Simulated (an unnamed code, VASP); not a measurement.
## Two plane-wave programs on Zn

```
CELL_PARAMETERS angstrom
2.52259 0.00000 0.00000
0.00000 2.52259 0.00000
0.00000 0.00000 2.52259
ATOMIC_POSITIONS crystal
Zn 0.00000 0.00000 0.00000
```

Alike in both runs: task single point; functional LDA; k mesh 12 × 12 × 12; occupations fermi-dirac, width 0.1 eV; non-collinear spin, spin-orbit coupling.

```csv
,VASP,unnamed code
version,VASP 6.6.1,unnamed code
potentials or method,"VASP PAW LDA potentials, release 64 (Zn), cutoff 500 eV","plane waves (420 eV) with PAW, fully relativistic with spin-orbit coupling"
valence electrons in the cell,12,12
```

|  | VASP | unnamed code | unnamed code less VASP |
| --- | --- | --- | --- |
| net moment per atom (μB) | 0.00 | 0.00 | 0.000 |

LDA's correlation is that of Perdew and Zunger in VASP and of Perdew and Wang (1992) in the unnamed code.

How long it took:

|  | VASP | unnamed code |
| --- | --- | --- |
| wall time | not given | 2.1 s |
| run on | 1 core | 2 threads |
| processor | AMD EPYC 7R43 (Zen 3) | Intel Xeon Platinum 8375C (Ice Lake) |
| launch command | `mpirun -np 1 vasp_ncl > vasp.out` | not recorded |

Each run was timed once on a host shared with other jobs, which can slow it. A time includes anything else that the run computed. The unnamed code was a development build.
